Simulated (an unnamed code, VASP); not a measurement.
# Two plane-wave programs on Li

The input INCAR:

```
SYSTEM = Li
PREC = Accurate
ENCUT = 600
EDIFF = 1E-6
ISMEAR = 0
SIGMA = 0.1
LREAL = .False.
LASPH = .True.
NELM = 80
ALGO = Normal
ISIF = 3
LWAVE = .False.
LCHARG = .False.
GGA = PE
IBRION = 2
NSW = 90
EDIFFG = -0.04
```

File KPOINTS:

```
Automatic mesh
0
Gamma
  4 4 4
  0 0 0
```

Contents of POSCAR:

```
Li
1.0
    4.3752163700      0.0000000000      0.0000000000
    0.0000000000      4.3752163700      0.0000000000
    0.0000000000      0.0000000000      4.4615666800
Li
4
Direct
    0.9014523300      0.6626410300      0.0000000000
    0.3373589700      0.9014523300      0.5000000000
    0.0985476700      0.3373589700      0.0000000000
    0.6626410300      0.0985476700      0.5000000000
```

Input for the unnamed code:

```yaml
crystal:
  lattice:
    - [4.37521637, 0.0, 0.0]
    - [0.0, 4.37521637, 0.0]
    - [0.0, 0.0, 4.46156668]
  atoms:
    - { symbol: Li, position: [0.90145233, 0.66264103, 0.0] }
    - { symbol: Li, position: [0.33735897, 0.90145233, 0.5] }
    - { symbol: Li, position: [0.09854767, 0.33735897, 0.0] }
    - { symbol: Li, position: [0.66264103, 0.09854767, 0.5] }
basis:
  ecutwfc: 420
kpoints:
  mp_grid: { grid: [4, 4, 4] }
hamiltonian:
  xc: pbe
scf:
  occupations: { method: gaussian, width: 0.1 }
  lower_state_search: "off"
output:
  forces: true
  stress: true
  eigenvalues: true
relax:
  adjacent_minimum: "off"
  f_tol: 0.04
  max_steps: 70
  cell: { stress_tol: 0.4 }
```

Alike in both runs: task relaxation of cell and atoms; functional PBE; k mesh 4 × 4 × 4; occupations gaussian, width 0.1 eV; no spin polarisation.

|  | VASP | unnamed code |
| --- | --- | --- |
| version | VASP 6.6.1 | unnamed code |
| potentials or method | VASP PAW PBE potentials, release 64 (Li_sv) | scalar-relativistic, plane waves, PAW |
| plane-wave cutoff (eV) | 600 | 420 |
| valence electrons in the cell | 12 | 12 |

```tsv
	VASP	unnamed code	unnamed code less VASP
gap on the k mesh at the Fermi level, each at its own relaxed structure (eV)	none	none	-
relaxed volume (Å³/atom)	20.10	19.77	-0.331
relaxed length of the cell vector where the two differ most in proportion (Å)	3.650	4.359	+0.7089
```

A gap of «none» marks a metal or a gap that the smearing closes. One of these differences is far larger than is usual between the two programs; its cause wasn't traced.

Noted on VASP's run: the cutoff is under 1.25 times that of the potentials, so the pressure is a little rough.

Run times:

|  | unnamed code | VASP |
| --- | --- | --- |
| wall time | 7.3 s | not given |
| run on | 1 thread | 1 core |
| processor | Arm Neoverse V2 | Intel Xeon 6975P-C (Granite Rapids) |
| launch command | `dft run input.yaml --threads 1 --pin off --max-ram 2560MiB --backend cpu --events-out ev --progress --plain --runs-dir out` | `mpirun -np 1 vasp_std > vasp.out` |

Each time is that of a single run on a host shared with other jobs, which can slow it. The unnamed code's time covers its whole relaxation, of 8 steps. The unnamed code was a development build.
